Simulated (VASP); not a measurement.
Ta:

```xyz
1
Lattice="-1.6516 1.6516 1.6516 1.6516 -1.6516 1.6516 1.6516 1.6516 -1.6516" Properties=species:S:1:pos:R:3 pbc="T T T"
Ta    0.0000    0.0000    0.0000
```

- Program: VASP 6.6.1
- Task: relaxation of cell and atoms
- Functional: PBEsol
- Potentials or basis: VASP PAW PBE potentials, release 64 (Ta_pv)
- Cutoff: 500 eV
- k mesh: 18 × 18 × 18
- Occupations: fermi-dirac, width 0.08 eV
- Spin: no spin polarisation

At the start: pressure -3.8 GPa; volume 18.02 Å³/atom.

Question: How do energy, volume and symmetry change on relaxing?

Answer: Over 4 steps the energy falls by 4.1 meV/atom and the volume is 17.68 Å³/atom (-1.9 %); space group Im-3m (No. 229, to 0.1 Å) before and after.

The path:
| step | energy change (eV) | largest force (eV/Å) | pressure (GPa) | volume (Å³) |
| --- | --- | --- | --- | --- |
| 1 | 0.0000 | 0.0000 | -3.82 | 18.02 |
| 2 | 0.0185 | 0.0000 | 9.94 | 16.92 |
| 3 | -0.0041 | 0.0000 | -0.06 | 17.68 |
| 4 | -0.0041 | 0.0000 | 0.02 | 17.68 |

Final structure:
```
CELL_PARAMETERS angstrom
-1.64105 1.64105 1.64105
1.64105 -1.64105 1.64105
1.64105 1.64105 -1.64105
ATOMIC_POSITIONS crystal
Ta 0.00000 0.00000 0.00000
```

Caveat: the PAW data sets were made with another functional, which shifts forces and pressure a little.

Cost: the PBEsol cell relaxation behind this took 2.5 min of wall time on one MPI rank of Intel Xeon 8481C. Launch command: `mpirun -np 1 vasp_std > vasp.out`. The host was shared with other jobs, which can slow a run.
